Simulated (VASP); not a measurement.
**GaAs: single point with PBE**

System: GaAs, a slab with vacuum.

```
Ga As
1.0
     4.06296    0.00000    0.00000
     0.00000    5.74589    0.00000
     0.00000    0.00000   18.06296
Ga As
3 3
Cartesian
  2.0315 2.8729 7.0000
  0.0000 0.3654 9.2586
  2.0315 2.8028 10.5515
  0.0000 1.4365 7.0000
  2.0315 4.6517 8.8594
  0.0000 1.6629 11.3924
```

```
Program                : VASP 6.6.1
Task                   : single point
Functional             : PBE
Potentials or basis    : VASP PAW PBE potentials, release 64 (Ga_d, As)
Cutoff                 : 400 eV
k mesh                 : 7 × 5 × 1
Occupations            : gaussian, width 0.05 eV
Spin                   : no spin polarisation
Dipole correction      : yes
Further INCAR settings : ALGO = Normal; EDIFF = 1e-06; NBANDS = 36; NELMDL = -8
```

```yaml
Largest_force: 1.142 eV/Å
Band_gap_on_the_k_mesh: 0.46 eV (least direct gap 0.72 eV)
```

Forces on the atoms (eV/Å):
```
Ga   0.000 -0.443  1.028
Ga   0.000 -0.001  0.001
Ga   0.000  0.005  0.001
As   0.000  0.437 -1.055
As   0.000  0.009 -0.007
As   0.000 -0.008  0.032
```

Levels at points of the mesh, in eV from the valence-band top:
```tsv
k point	band 24	band 25	band 26	band 27	band 28	band 29	band 30	band 31
(0.00, 0.00, 0.00)	-1.26	-0.86	-0.77	0.00	0.72	1.59	2.31	2.92
```

It took 8.6 min on 1 thread of Intel Xeon 8259CL (shared host), peak memory 0.4 GiB.

Caveat: semilocal functionals underestimate gaps, and a narrow one can read as zero.
